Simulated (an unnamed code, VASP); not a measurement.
**Two plane-wave programs on CaF2**

```xyz
3
Lattice="3.8231 0.0000 0.0000 0.0000 3.8231 0.0000 0.0000 0.0000 3.0822" Properties=species:S:1:pos:R:3 pbc="T T T"
Ca    0.0000    0.0000    1.5411
F     1.9116    0.0000    0.0000
F     0.0000    1.9116    0.0000
```

Alike in both runs: task single point; functional LDA; k mesh 7 × 7 × 9; occupations fermi-dirac, width 0.05 eV; no spin polarisation.

|  | VASP | unnamed code |
| --- | --- | --- |
| version | VASP 6.6.1 | unnamed code |
| potentials or method | VASP PAW LDA potentials, release 64 (Ca_sv, F) | unnamed-code PAW |
| plane-wave cutoff (eV) | 600 | 420 |
| valence electrons in the cell | 24 | 24 |

The unnamed code gave:

```
gap on the k mesh at the Fermi level (eV)                     : 4.95
least direct gap on the mesh (eV)                             : 5.47
pressure (GPa)                                                : -11.1
traceless stress, the component that is largest in VASP (GPa) : -0.62
```

**Question.** Which values does VASP return?

**Answer.** gap on the k mesh at the Fermi level (eV): 4.93; least direct gap on the mesh (eV): 5.45; pressure (GPa): -11.0; traceless stress, the component that is largest in VASP (GPa): -0.52.

LDA's correlation is that of Perdew and Zunger in VASP and of Perdew and Wang (1992) in the unnamed code.

Noted on the unnamed code's run: odd divisions of the mesh miss points on the zone boundary, where band edges often lie, so the gap on the mesh can be too wide.

Time and hardware:

|  | VASP | unnamed code |
| --- | --- | --- |
| wall time | not given | 1.6 s |
| run on | 1 core | 2 threads |
| processor | AMD EPYC 9R45 (Zen 5) | Intel Xeon at 2.7 GHz |
| launch command | `mpirun -np 1 vasp_std > vasp.out` | `dft run input.yaml --threads 2 --pin off --max-ram 5632MiB --backend cpu --events-out ev --progress --plain --runs-dir out` |

Each time is that of a single run on a shared host, so it is rough. A run may also have computed things that aren't shown. The unnamed code was a development build. These times show the scale of the cost.
